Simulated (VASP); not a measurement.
Hf3C2: single point with PBEsol

Crystal: Hf3C2.

```xyz
5
Lattice="1.6317 0.9420 7.8933 -1.6317 0.9420 7.8933 0.0000 -1.8841 7.8933" Properties=species:S:1:pos:R:3 pbc="T T T"
Hf    0.0000    0.0000   18.3426
Hf    0.0000    0.0000    5.3373
Hf    0.0000    0.0000    0.0000
C     0.0000    0.0000   14.4161
C     0.0000    0.0000    9.2637
```

```yaml
Program: VASP 6.6.1
Task: single point
Functional: PBEsol
Potentials_or_basis: VASP PAW PBE potentials, release 64 (Hf_pv, C)
Cutoff: 520 eV
k_mesh: 12 × 12 × 12
Occupations: gaussian, width 0.1 eV
Spin: no spin polarisation
```

* Pressure: -0.4 GPa
* Largest force: 0.048 eV/Å
* Band gap on the k mesh: zero (bands 19 and 20 overlap by 1.78 eV)

Forces on the atoms (eV/Å):
```
Hf   0.000  0.000 -0.048
Hf   0.000  0.000  0.048
Hf   0.000  0.000  0.000
C    0.000  0.000  0.005
C    0.000  0.000 -0.005
```

Stress tensor (GPa, compression positive):
```
-0.43  0.00  0.00
 0.00 -0.43  0.00
 0.00  0.00 -0.35
```

Levels at points of the mesh, in eV from the Fermi level:
| k point | band 16 | band 17 | band 18 | band 19 | band 20 | band 21 | band 22 | band 23 |
| --- | --- | --- | --- | --- | --- | --- | --- | --- |
| (0.00, 0.00, 0.00) | -1.89 | -1.53 | -1.53 | 1.39 | 1.53 | 1.53 | 2.80 | 2.80 |
| (0.50, 0.00, 0.00) | -2.68 | -1.58 | -1.49 | -0.50 | -0.02 | 1.62 | 3.72 | 4.98 |
| (0.50, 0.50, 0.00) | -2.48 | -1.96 | -1.68 | -0.64 | 0.10 | 2.23 | 3.88 | 4.33 |
| (0.50, 0.50, 0.50) | -1.64 | -1.64 | -0.94 | 0.75 | 1.24 | 1.24 | 3.35 | 3.35 |

Wall time 10 min on 1 thread of Intel(R) Xeon(R) 6975P-C (Granite Rapids) (shared host), peak memory 0.68 GiB.

Caveat: the PAW data sets were made with another functional, which shifts forces and pressure a little; spin-orbit coupling is left out, which moves the levels of the heavy elements.
